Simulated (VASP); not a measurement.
# Cu (Immm) in VASP: notebook

The runs below take Cu through single point, with PBE.

Everything below comes from runs of VASP 6.6.1. Logs are shortened: lines on timing, memory, paths and dates and some standing lists are left out, and cuts for length are marked.

### Step 1. The cell of the first run

The structure is orthorhombic, space group Immm (No. 71). Conventional cell: a = 2.515 Å, b = 2.579 Å, c = 3.648 Å, α = 90.00°, β = 90.00°, γ = 90.00°. Within 3.3 Å of Cu (site symmetry mmm) lie 12 Cu at 2.52 to 2.58 Å.

### Step 2. Single point, PBE (uniaxial strain along a: -2.0 %)

Contents of INCAR:

```
SYSTEM = Cu
PREC     = Accurate       ! precision mode
ENCUT    = 520            ! plane-wave cutoff, eV
EDIFF    = 1E-7           ! SCF threshold, eV
ISMEAR   = 0              ! smearing method
SIGMA    = 0.1            ! smearing width, eV
LREAL    = .FALSE.        ! projectors in reciprocal space
LASPH    = .TRUE.         ! aspherical terms in the spheres
NELM     = 60             ! most SCF steps
ALGO     = Fast           ! electronic algorithm
ISIF     = 2              ! what is computed and relaxed
LWAVE    = .FALSE.        ! write WAVECAR
LCHARG   = .FALSE.        ! write CHGCAR
GGA      = PE             ! functional
NBANDS   = 18             ! bands
```

Contents of KPOINTS:

```
Automatic mesh
0
G
  20 20 14
  0 0 0
```

Contents of POSCAR:

```
Cu
1.0
    1.7786033772      1.7786033772      0.0000000000
   -1.8239759123      1.8239759123      0.0000000000
    0.0000000000      0.0000000000      3.6479518246
Cu
2
Direct
    0.0000000000      0.0000000000      0.0000000000
    0.5000000000      0.5000000000      0.5000000000
```

Potentials or basis: VASP PAW PBE potentials, release 64 (Cu).

Launch:

```bash
$ cat potpaw_PBE.64/Cu/POTCAR > POTCAR
$ mpirun -np 1 vasp_std > vasp.out
```

OUTCAR:

```text
SYSTEM = Cu
   PREC = Accurate
   ENCUT = 520
   EDIFF = 1E-7
   ISMEAR = 0
   LREAL = .FALSE.
   LASPH = .TRUE.
   NELM = 60
   ISIF = 2
   GGA = PE

 ion  position               nearest neighbor table
   1  0.000  0.000  0.000-   2 2.56   2 2.56   2 2.56   2 2.56   2 2.56   2 2.56   2 2.56   2 2.56

   2  0.500  0.500  0.500-   1 2.56   1 2.56   1 2.56   1 2.56   1 2.56   1 2.56   1 2.56   1 2.56

  LATTYP: Found a simple orthorhombic cell.
 ALAT       =     2.5153250181
 B/A-ratio  =     1.0255102041
 C/A-ratio  =     1.4502904389

  Lattice vectors:

 A1 = (   1.7786033772,   1.7786033772,   0.0000000000)
 A2 = (  -1.8239759123,   1.8239759123,   0.0000000000)
 A3 = (   0.0000000000,   0.0000000000,   3.6479518246)

Analysis of symmetry for initial positions (statically):
=====================================================================
 Subroutine PRICEL returns following result:

  LATTYP: Found a body centered orthorhombic cell.
 ALAT       =     2.5153250181
 B/A-ratio  =     1.0255102041
 C/A-ratio  =     1.4502904389

  Lattice vectors:

 A1 = (   0.0226862676,  -1.8012896447,  -1.8239759123)
 A2 = (  -0.0226862676,   1.8012896447,  -1.8239759123)
 A3 = (   1.8012896447,  -0.0226862675,   1.8239759123)

   2 primitive cells build up your supercell.

 Routine SETGRP: Setting up the symmetry group for a
 simple orthorhombic supercell.

 Subroutine GETGRP returns: Found  8 space group operations
 (whereof  8 operations were pure point group operations)
 out of a pool of  8 trial point group operations.

The static configuration has the point symmetry D_2h.

Analysis of symmetry for dynamics (positions and initial velocities):
=====================================================================
 Subroutine PRICEL returns following result:

  LATTYP: Found a body centered orthorhombic cell.
 ALAT       =     2.5153250181
 B/A-ratio  =     1.0255102041
 C/A-ratio  =     1.4502904389

  Lattice vectors:

 A1 = (   0.0226862676,  -1.8012896447,  -1.8239759123)
 A2 = (  -0.0226862676,   1.8012896447,  -1.8239759123)
 A3 = (   1.8012896447,  -0.0226862675,   1.8239759123)

   2 primitive cells build up your supercell.

 Routine SETGRP: Setting up the symmetry group for a
 simple orthorhombic supercell.

 Subroutine GETGRP returns: Found  8 space group operations
 (whereof  8 operations were pure point group operations)
 out of a pool of  8 trial point group operations.

The dynamic configuration has the point symmetry D_2h.

 Subroutine INISYM returns: Found  8 space group operations
 (whereof  8 operations are pure point group operations),
 and found     2 'primitive' translations

----------------------------------------------------------------------------------------

                                     Primitive cell

  volume of cell :      11.8344

  direct lattice vectors                    reciprocal lattice vectors
     0.022686268 -1.801289645 -1.823975912     0.274126427 -0.274126427 -0.274126427
    -0.022686268  1.801289645 -1.823975912     0.281119448  0.281119448 -0.274126427
     1.801289645 -0.022686268  1.823975912     0.555245875  0.006993021  0.000000000

  length of vectors
     2.563600433  2.563600433  2.563600433     0.474800899  0.482909501  0.555289910

  position of ions in fractional coordinates (direct lattice)
     0.000000000  0.000000000  0.000000000

  ion indices of the primitive-cell ions
   primitive index   ion index
                 1           1

----------------------------------------------------------------------------------------

 KPOINTS: Automatic mesh

Automatic generation of k-mesh.
 Grid dimensions read from file:
 generate k-points for:   20   20   14

 Generating k-lattice:

  Cartesian coordinates                     Fractional coordinates (reciprocal lattice)
     0.014055972  0.014055972  0.000000000     0.050000000  0.000000000  0.000000000
    -0.013706321  0.013706321  0.000000000     0.000000000  0.050000000  0.000000000
     0.000000000  0.000000000  0.019580459     0.000000000  0.000000000  0.071428571

  Length of vectors
     0.019878147  0.019383666  0.019580459

  Shift w.r.t. Gamma in fractional coordinates (k-lattice)
     0.000000000  0.000000000  0.000000000

 Subroutine IBZKPT returns following result:
 ===========================================

 Found    968 irreducible k-points:

 Following reciprocal coordinates:
            Coordinates               Weight
  0.000000  0.000000  0.000000      1.000000
  0.050000  0.000000  0.000000      2.000000
  0.100000  0.000000  0.000000      2.000000
  0.150000  0.000000  0.000000      2.000000
  0.200000  0.000000  0.000000      2.000000
  0.250000  0.000000  0.000000      2.000000
[... 16 lines left out ...]
  0.000000  0.100000  0.000000      2.000000
  0.050000  0.100000  0.000000      4.000000
 [... further k-points ...]
   k-points           NKPTS =    968   k-points in BZ     NKDIM =    968   number of bands    NBANDS=     18
   number of dos      NEDOS =    301   number of ions     NIONS =      2
   total plane-waves  NPLWV =  11200
   dimension x,y,z NGX =    20 NGY =   20 NGZ =   28
   dimension x,y,z NGXF=    40 NGYF=   40 NGZF=   56
   ions per type =               2
   NGX,Y,Z   is equivalent  to a cutoff of  13.22, 12.89, 12.76 a.u.
   NGXF,Y,Z  is equivalent  to a cutoff of  26.44, 25.78, 25.52 a.u.
 SYSTEM =  Cu
   PREC   = accura    normal or accurate (medium, high low for compatibility)
   ISTART =      0    job   : 0-new  1-cont  2-samecut
   ICHARG =      2    charge: 1-file 2-atom 10-const
   ISPIN  =      1    spin polarized calculation?
   LNONCOLLINEAR =      F non collinear calculations
   LSORBIT =      F    spin-orbit coupling
   LASPH  =      T    aspherical Exc in radial PAW
   ENCUT  =  520.0 eV  38.22 Ry    6.18 a.u.   4.68  4.80  6.78*2*pi/ulx,y,z
   NELM   =     60;   NELMIN=  2; NELMDL= -5     # of ELM steps
   EDIFF  = 0.1E-06   stopping-criterion for ELM
   LREAL  =      F    real-space projection
   EDIFFG = 0.1E-05   stopping-criterion for IOM
   NSW    =      0    number of steps for IOM
   IBRION =     -1    ionic relax: 0-MD 1-quasi-New 2-CG
   NFREE  =      0    steps in history (QN), initial steepest desc. (CG)
   ISIF   =      2    stress and relaxation
   ISYM   =      2    0-nonsym 1-usesym 2-fastsym
   POTIM  = 0.5000    time-step for ionic-motion
   TEBEG  =    0.0;   TEEND  =   0.0 temperature during run
   PSTRESS=    0.0 pullay stress
   NELECT =      22.0000    total number of electrons
   NUPDOWN=      -1.0000    fix difference up-down
   EMIN   =  10.00;   EMAX   =-10.00  energy-range for DOS
   EFERMI =   0.00;   METHOD = LEGACY
   ISMEAR =     0;   SIGMA  =   0.10  broadening in eV -4-tet -1-fermi 0-gaus
   EFERMI_NEDOS =   21; number of points for ismear=-14 and -15
   IALGO  =     68    algorithm
   IMIX   =      4    mixing-type and parameters
     AMIX     =   0.40;   BMIX     =  1.00
     AMIX_MAG =   1.60;   BMIX_MAG =  1.00
  volume/ion in A,a.u.               =      11.83        79.86
  Fermi-wavevector in a.u.,A,eV,Ry     =   1.597681  3.019179 34.730004  2.552583
  Thomas-Fermi vector in A             =   2.695249
   LORBIT       =      0    0 simple, 1 ext, 2 COOP (PROOUT), +10 PAW based schemes
   GGA     = PE    functional components
   LHFCALC =     F    Hartree Fock is set to
   AEXX    =    0.0000 exact exchange contribution
   IVDW    =     0    specifies the selected vdW correction
   LEPSILON=     F    determine dielectric tensor
   LRPA    =     F    only Hartree local field effects (RPA)
 non-spin polarized calculation
 RMM-DIIS sequential band-by-band and
 Gauss-broadening in eV      SIGMA  =   0.10
  energy-cutoff  :      520.00
  volume of cell :       23.67
 maximum number of plane-waves:       657
 NGX is ok and might be reduce to    20

 number of electron      21.9999983 magnetization

 Free energy of the ion-electron system (eV)
  ---------------------------------------------------
  ext. energy  EPLUGINS =         0.00000000
  ---------------------------------------------------
  free energy    TOTEN  =        -7.45024517 eV

  energy without entropy =       -7.44677282  energy(sigma->0) =       -7.44850900

 E-fermi :   7.5611     XC(G=0): -12.7139

 val. band max:        7.5584722899   @ k =   0.3000   0.4000   0.2857
 cond. band min:       7.5657115173   @ k =   0.3500   0.4000   0.2143
 fundamental gap:      0.0072392274
 Fermi energy:         7.5610560435

 k-point     1 :       0.0000    0.0000    0.0000
  band No.  band energies     occupation
      1      -1.7754      2.00000
      2       2.6790      2.00000
      3       3.1509      2.00000
      4       4.4888      2.00000
      5       4.4921      2.00000
      6       4.6244      2.00000
[... 10 lines left out ...]
     17      28.0878      0.00000
     18      30.0524      0.00000

 k-point     2 :       0.0500    0.0000    0.0000
  band No.  band energies     occupation
      1      -1.7124      2.00000
      2       2.7094      2.00000
      3       3.1694      2.00000
      4       4.5033      2.00000
      5       4.5070      2.00000
      6       4.6078      2.00000
[... 10 lines left out ...]
     17      28.6981      0.00000
     18      29.9262      0.00000

 k-point     3 :       0.1000    0.0000    0.0000
  band No.  band energies     occupation
      1      -1.5246      2.00000
      2       2.7978      2.00000
      3       3.2238      2.00000
      4       4.5365      2.00000
      5       4.5586      2.00000
      6       4.5596      2.00000
[... 10 lines left out ...]
     17      29.1814      0.00000
     18      30.3239      0.00000

 k-point     4 :       0.1500    0.0000    0.0000
  band No.  band energies     occupation
      1      -1.2153      2.00000
      2       2.9346      2.00000
      3       3.3105      2.00000
      4       4.4849      2.00000
      5       4.5906      2.00000
      6       4.6319      2.00000
[... 375 lines left out ...]
      4       3.9655      2.00000
      5       4.2591      2.00000
      6       4.2591      2.00000
[... 10 lines left out ...]
     17      26.4041      0.00000
     18      26.4041      0.00000

 k-point    23 :       0.0000    0.1000    0.0000
  band No.  band energies     occupation
      1      -1.5379      2.00000
      2       2.7863      2.00000
      3       3.2129      2.00000
      4       4.4398      2.00000
      5       4.5303      2.00000
      6       4.6639      2.00000
[... 10 lines left out ...]
     17      28.4779      0.00000
     18      29.4854      0.00000

 k-point    24 :       0.0500    0.1000    0.0000
  band No.  band energies     occupation
      1      -1.4755      2.00000
      2       2.8150      2.00000
      3       3.2323      2.00000
      4       4.4323      2.00000
      5       4.5502      2.00000
      6       4.6661      2.00000
[... 10 lines left out ...]
     17      28.5345      0.00000
     18      29.6882      0.00000

 [... further k-points ...]
[... 5 lines left out ...]
  --------------------------------------------------------------------------------------
  -------------------------------------------------------------------------------------
  Total        0.4835988      0.4835988      0.3211870      0.3444755      0.0000000      0.0000000
  in kB       32.7354631     32.7354631     21.7415892     23.3180171      0.0000000      0.0000000
  external PRESSURE =      29.0708385 kB  Pullay stress =       0.0000000 kB

 VOLUME and BASIS-vectors are now :
 -----------------------------------------------------------------------------
  energy-cutoff  :      520.00
  volume of cell :       23.67
      direct lattice vectors                 reciprocal lattice vectors
     1.778603377  1.778603377  0.000000000     0.281119448  0.281119448  0.000000000
    -1.823975912  1.823975912  0.000000000    -0.274126427  0.274126427  0.000000000
     0.000000000  0.000000000  3.647951825     0.000000000  0.000000000  0.274126427

 POSITION                                       TOTAL-FORCE (eV/Angst)
 -----------------------------------------------------------------------------------
      0.00000      0.00000      0.00000         0.000000     -0.000000     -0.000000
     -0.02269      1.80129      1.82398        -0.000000      0.000000      0.000000
 -----------------------------------------------------------------------------------
    total drift:                               -0.000000      0.000000      0.000000

  FREE ENERGIE OF THE ION-ELECTRON SYSTEM (eV)
  ---------------------------------------------------
  free  energy   TOTEN  =        -7.4502451693 eV

  energy  without entropy=       -7.4467728231  energy(sigma->0) =       -7.44850900
```

Run time: 4.4 min. Hardware: 1 thread of Intel Xeon Platinum 8375C at 2.90GHz (Ice Lake), shared host; peak memory 0.41 GiB.

What came out:

```
Free energy            : -7.4502 eV
Pressure               : 2.9 GPa
Band gap on the k mesh : zero (bands 11 and 12 overlap by 8.03 eV)
```

Stress tensor (GPa, compression positive):
```
3.27 2.33 0.00
2.33 3.27 0.00
0.00 0.00 2.17
```

Levels at points of the mesh, in eV from the Fermi level:
| k point | band 7 | band 8 | band 9 | band 10 | band 11 | band 12 | band 13 | band 14 | band 15 | band 16 |
| --- | --- | --- | --- | --- | --- | --- | --- | --- | --- | --- |
| (0.00, 0.00, 0.00) | -2.23 | -2.17 | -1.65 | -1.50 | -1.50 | 1.32 | 6.88 | 12.67 | 13.87 | 17.62 |
| (0.50, 0.00, 0.00) | -2.59 | -2.59 | -2.22 | -2.22 | -0.16 | -0.16 | 9.74 | 9.74 | 10.85 | 10.85 |
| (0.00, 0.50, 0.00) | -2.46 | -2.46 | -2.17 | -2.17 | -0.39 | -0.39 | 9.43 | 9.43 | 10.59 | 10.59 |
| (0.50, 0.50, 0.00) | -1.52 | -1.52 | -1.47 | -1.47 | 1.59 | 1.59 | 7.21 | 7.21 | 12.96 | 12.96 |
| (0.00, 0.00, 0.50) | -2.39 | -2.39 | -2.31 | -2.31 | -1.92 | -1.92 | 16.63 | 16.63 | 17.79 | 17.79 |
| (0.50, 0.00, 0.50) | -1.67 | -1.67 | -1.59 | -1.59 | -0.88 | -0.88 | 3.92 | 3.92 | 20.90 | 20.90 |
| (0.00, 0.50, 0.50) | -1.66 | -1.66 | -1.63 | -1.63 | -1.11 | -1.11 | 3.57 | 3.57 | 20.96 | 20.96 |
| (0.50, 0.50, 0.50) | -2.25 | -2.25 | -1.47 | -1.47 | 6.11 | 6.11 | 6.30 | 6.30 | 8.37 | 8.37 |

Caveat: the cell differs from its parent crystal (uniaxial strain along a: -2.0 %).

### Step 3. Single point, PBE

Contents of INCAR:

```
ALGO = Fast ; EDIFF = 1E-6
ENCUT = 520 ; GGA = PE
ISIF = 2 ; ISMEAR = 0
LASPH = T ; LCHARG = F
LREAL = F ; LWAVE = F
NBANDS = 18 ; NELM = 80
PREC = Accurate ; SIGMA = 0.1
```

Contents of KPOINTS:

```
k-points
0
Gamma
  20 20 14
```

POSCAR is that of step 2.

Potentials or basis: VASP PAW PBE potentials, release 64 (Cu).

Launch:

```bash
$ cat potpaw_PBE.64/Cu/POTCAR > POTCAR
$ mpirun -np 1 vasp_std > vasp.out
```

Run time: 4.2 min. Hardware: 1 thread of Intel Xeon Platinum 8375C at 2.90GHz (Ice Lake), shared host; peak memory 0.41 GiB.

It converged, with:

- Free energy: -7.4502 eV
- Pressure: 2.6 GPa
- Band gap on the k mesh: zero (bands 11 and 12 overlap by 8.03 eV)

Stress tensor (GPa, compression positive):
```
2.99 2.33 0.00
2.33 2.99 0.00
0.00 0.00 1.89
```

Levels at points of the mesh, in eV from the Fermi level:
| k point | band 7 | band 8 | band 9 | band 10 | band 11 | band 12 | band 13 | band 14 | band 15 | band 16 |
| --- | --- | --- | --- | --- | --- | --- | --- | --- | --- | --- |
| (0.00, 0.00, 0.00) | -2.23 | -2.17 | -1.65 | -1.50 | -1.50 | 1.32 | 6.88 | 12.67 | 13.87 | 17.62 |
| (0.50, 0.00, 0.00) | -2.59 | -2.59 | -2.22 | -2.22 | -0.16 | -0.16 | 9.74 | 9.74 | 10.85 | 10.85 |
| (0.00, 0.50, 0.00) | -2.46 | -2.46 | -2.17 | -2.17 | -0.39 | -0.39 | 9.43 | 9.43 | 10.59 | 10.59 |
| (0.50, 0.50, 0.00) | -1.52 | -1.52 | -1.47 | -1.47 | 1.59 | 1.59 | 7.21 | 7.21 | 12.96 | 12.96 |
| (0.00, 0.00, 0.50) | -2.39 | -2.39 | -2.31 | -2.31 | -1.92 | -1.92 | 16.63 | 16.63 | 17.79 | 17.79 |
| (0.50, 0.00, 0.50) | -1.67 | -1.67 | -1.59 | -1.59 | -0.88 | -0.88 | 3.92 | 3.92 | 20.90 | 20.90 |
| (0.00, 0.50, 0.50) | -1.66 | -1.66 | -1.63 | -1.63 | -1.11 | -1.11 | 3.57 | 3.57 | 20.96 | 20.96 |
| (0.50, 0.50, 0.50) | -2.25 | -2.25 | -1.47 | -1.47 | 6.11 | 6.11 | 6.30 | 6.30 | 8.37 | 8.37 |
